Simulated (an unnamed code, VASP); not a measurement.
## MnO2 in VASP and in the unnamed code

File INCAR:

```
SYSTEM = MnO2
  ALGO = Normal
  EDIFF = 1E-6
  EDIFFG = -0.01
  ENCUT = 600
  GGA = PS
  IBRION = 2
  ISIF = 3
  ISMEAR = -1
  ISPIN = 2
  LASPH = .True.
  LCHARG = .False.
  LDAU = .True.
  LDAUJ = 0 0
  LDAUL = 2 -1
  LDAUPRINT = 1
  LDAUTYPE = 2
  LDAUU = 8 0
  LMAXMIX = 4
  LORBIT = 11
  LREAL = .False.
  LWAVE = .False.
  MAGMOM = 4 4 0 0 0 0
  NELM = 150
  NSW = 60
  PREC = Accurate
  SIGMA = 0.05
```

Contents of KPOINTS:

```
k-points
0
Gamma
  6 6 9
  0 0 0
```

POSCAR

```
MnO2
1.0
    4.4004184607      0.0000000000      0.0000000000
    0.0000000000      4.4004184607      0.0000000000
    0.0000000000      0.0000000000      2.8670779400
Mn O
2 4
Direct
    0.5000000000      0.5000000000      0.5000000000
    0.0000000000      0.0000000000      0.0000000000
    0.8049161500      0.1950838500      0.5000000000
    0.6950838500      0.6950838500      0.0000000000
    0.1950838500      0.8049161500      0.5000000000
    0.3049161500      0.3049161500      0.0000000000
```

File input.yaml:

```yaml
crystal:
  lattice:
    - [4.4004184607, 0.0, 0.0]
    - [0.0, 4.4004184607, 0.0]
    - [0.0, 0.0, 2.86707794]
  atoms:
    - { symbol: Mn, position: [0.5, 0.5, 0.5], spin: 4.0 }
    - { symbol: Mn, position: [0.0, 0.0, 0.0], spin: 4.0 }
    - { symbol: O, position: [0.80491615, 0.19508385, 0.5] }
    - { symbol: O, position: [0.69508385, 0.69508385, 0.0] }
    - { symbol: O, position: [0.19508385, 0.80491615, 0.5] }
    - { symbol: O, position: [0.30491615, 0.30491615, 0.0] }
hamiltonian:
  xc: pbesol
  pseudopotentials: { kind: paw }
  hubbard: { sites: [{ species: Mn, l: d, u_eff: 8.0 }] }
magnetization:
  spin_polarized: true
kpoints:
  mp_grid: { grid: [6, 6, 9] }
scf:
  occupations: { method: fermi_dirac, width: 0.05 }
output:
  forces: true
  stress: true
  eigenvalues: true
relax:
  f_tol: 0.01
  max_steps: 40
  cell: { stress_tol: 0.05 }
```

Alike in both runs: task relaxation of cell and atoms; functional PBEsol; k mesh 6 × 6 × 9; occupations fermi-dirac, width 0.05 eV; collinear spin; Hubbard terms Mn d U = 8.0 eV.

|  | VASP | unnamed code |
| --- | --- | --- |
| version | VASP 6.6.1 | unnamed code |
| potentials or method | VASP PAW PBE potentials, release 64 (Mn_pv, O) | unnamed-code PAW |
| plane-wave cutoff (eV) | 600 | 420 |
| valence electrons in the cell | 50 | 54 |

```tsv
	VASP	unnamed code	unnamed code less VASP
gap on the k mesh at the Fermi level, each at its own relaxed structure (eV)	none	none	-
net moment per atom (μB)	1.00	1.00	0.000
size of the moment on the site where the two differ most (μB)	3.92	3.52	-0.401
relaxed volume (Å³/atom)	10.31	10.54	+0.229
relaxed length of the cell vector where the two differ most in proportion (Å)	3.055	3.096	+0.0409
```

VASP's potentials were made for PBE, not for PBEsol. Site moments also hang on the region over which each program counts them. The programs project onto different local orbitals, so the same U acts differently, and such runs can settle in different states. A gap of «none» marks a metal or a gap that the smearing closes. VASP's potentials hold 50 valence electrons a cell and the unnamed code's 54, so a difference there can come from the potentials and not from the codes.

Noted on the unnamed code's run: the magnetic or orbital state may not be the lowest; the plane-wave basis is chosen anew once the cell has moved, so the energies of steps on either side of that aren't comparable.

Run times:

|  | VASP | unnamed code |
| --- | --- | --- |
| wall time | not given | 141 s |
| run on | 1 core | 2 threads |
| processor | virtual AMD Turin | AMD EPYC (Zen 3) |
| launch command | `mpirun -np 1 vasp_std > vasp.out` | `dft run input.yaml --threads 2 --pin off --max-ram 5632MiB --backend cpu --events-out ev --progress --plain --runs-dir out` |

Each run was timed once on a host shared with other jobs, which can slow it. The unnamed code's time covers its whole relaxation, of 13 steps. The unnamed code was a development build.
